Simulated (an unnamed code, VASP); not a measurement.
**Two plane-wave programs on Na2H5**

File INCAR:

```
PREC = Accurate
ENCUT = 1130
EDIFF = 1E-7
ISMEAR = 0
SIGMA = 0.1
LREAL = F
LASPH = T
NELM = 120
ALGO = Normal
ISIF = 3
LWAVE = F
LCHARG = F
GGA = PE
IBRION = 2
NSW = 90
EDIFFG = -0.04
GGA_COMPAT = F
NELMIN = 4
```

Contents of KPOINTS:

```
regular mesh
0
Gamma
  6 6 2
```

The input POSCAR:

```
Na2H5
1.0
    2.1066136200     -2.2313066600      0.0000000000
    2.1066136200      2.2313066600      0.0000000000
    0.0000000000      0.0000000000      8.3598625700
Na H
2 5
Direct
    0.0000000000      0.0000000000      0.7329275400
    0.5000000000      0.5000000000      0.2654094800
    0.0000000000      0.5000000000      0.4585194900
    0.5000000000      0.0000000000      0.4585194900
    0.2106064200      0.7893935800      0.4817884200
    0.7893935800      0.2106064200      0.4817884200
    0.0000000000      0.0000000000      0.2592156900
```

Input for the unnamed code:

```yaml
crystal:
  lattice:
    - [2.10661362, -2.23130666, 0.0]
    - [2.10661362, 2.23130666, 0.0]
    - [0.0, 0.0, 8.35986257]
  atoms:
    - { symbol: Na, position: [0.0, 0.0, 0.73292754] }
    - { symbol: Na, position: [0.5, 0.5, 0.26540948] }
    - { symbol: H, position: [0.0, 0.5, 0.45851949] }
    - { symbol: H, position: [0.5, 0.0, 0.45851949] }
    - { symbol: H, position: [0.21060642, 0.78939358, 0.48178842] }
    - { symbol: H, position: [0.78939358, 0.21060642, 0.48178842] }
    - { symbol: H, position: [0.0, 0.0, 0.25921569] }
basis:
  ecutwfc: 420
kpoints:
  mp_grid: { grid: [6, 6, 2] }
hamiltonian:
  xc: pbe
scf:
  occupations: { method: gaussian, width: 0.1 }
  lower_state_search: "off"
output:
  forces: true
  stress: true
  eigenvalues: true
relax:
  adjacent_minimum: "off"
  f_tol: 0.04
  max_steps: 70
  cell: { stress_tol: 0.4 }
```

Alike in both runs: task relaxation of cell and atoms; functional PBE; k mesh 6 × 6 × 2; occupations gaussian, width 0.1 eV; no spin polarisation.

|  | VASP | unnamed code |
| --- | --- | --- |
| version | VASP 6.6.1 | unnamed code |
| potentials or method | VASP PAW PBE potentials, release 64 (Na_sv, H) | scalar-relativistic, plane waves, PAW |
| plane-wave cutoff (eV) | 1130 | 420 |
| valence electrons in the cell | 23 | 23 |

|  | VASP | unnamed code | unnamed code less VASP |
| --- | --- | --- | --- |
| gap on the k mesh at the Fermi level, each at its own relaxed structure (eV) | none | none | - |
| relaxed volume (Å³/atom) | 12.38 | 13.00 | +0.626 |
| relaxed length of the cell vector where the two differ most in proportion (Å) | 7.650 | 7.862 | +0.2127 |

A gap of «none» marks a metal or a gap that the smearing closes. One of these differences is far larger than is usual between the two programs; its cause wasn't traced.

The k mesh is coarse, so the values compare programs but aren't converged.

Run times:

- unnamed code: 121 s of wall time on 1 thread of an AMD EPYC (Zen 3), started by `dft run input.yaml --threads 1 --pin off --max-ram 2560MiB --backend cpu --events-out ev --progress --plain --runs-dir out`.

Each time is that of a single run on a shared host, so it is rough. The unnamed code's time covers its whole relaxation, of 17 steps. The unnamed code was a development build.
